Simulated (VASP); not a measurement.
Here is a VASP 6.6.1 calculation.

INCAR

```
SYSTEM = Sn
PREC = Accurate ; ENCUT = 500
EDIFF = 1E-7 ; ISMEAR = 0
SIGMA = 0.05 ; LREAL = .False.
LASPH = .True. ; NELM = 120
ALGO = Normal ; ISIF = 3
LWAVE = .False. ; LCHARG = .False.
GGA = CA ; IBRION = 2
NSW = 60 ; EDIFFG = -0.01
PSTRESS = 100.0 ; GGA_COMPAT = .False.
NELMIN = 4
```

Contents of KPOINTS:

```
Automatic mesh
0
Gamma
  6 6 6
  0 0 0
```

POSCAR

```
Sn
1.0
    0.0000000000      3.2350000000      3.2350000000
    3.2350000000      0.0000000000      3.2350000000
    3.2350000000      3.2350000000      0.0000000000
Sn
2
Direct
    0.0000000000      0.0000000000      0.0000000000
    0.2500000000      0.2500000000      0.2500000000
```

Potentials or basis: VASP PAW LDA potentials, release 64 (Sn_d).

The run is started by

```bash
$ cat potpaw_LDA.64/Sn_d/POTCAR > POTCAR
$ mpirun -np 1 vasp_std > vasp.out
```

Task: Predict the relaxed volume.

Result: 29.10 Å³/atom.

Task: Estimate the relaxed cell.

Result: a = 4.350 Å, b = 4.350 Å, c = 4.350 Å, α = 60.00°, β = 60.00°, γ = 60.00°.

Final structure:
```
Sn
1.0
     0.00000    3.07569    3.07569
     3.07569    0.00000    3.07569
     3.07569    3.07569    0.00000
Sn
2
Direct
  0.00000 0.00000 0.00000
  0.25000 0.25000 0.25000
```

Caveat: the cell is relaxed towards a set pressure, so the run minimises the enthalpy, not the energy.

Run time: the LDA cell relaxation behind this (2 atoms in its input) needed 2.2 min of wall time on one MPI rank of Intel Xeon 8481C. The host was shared with other jobs, which can slow a run.
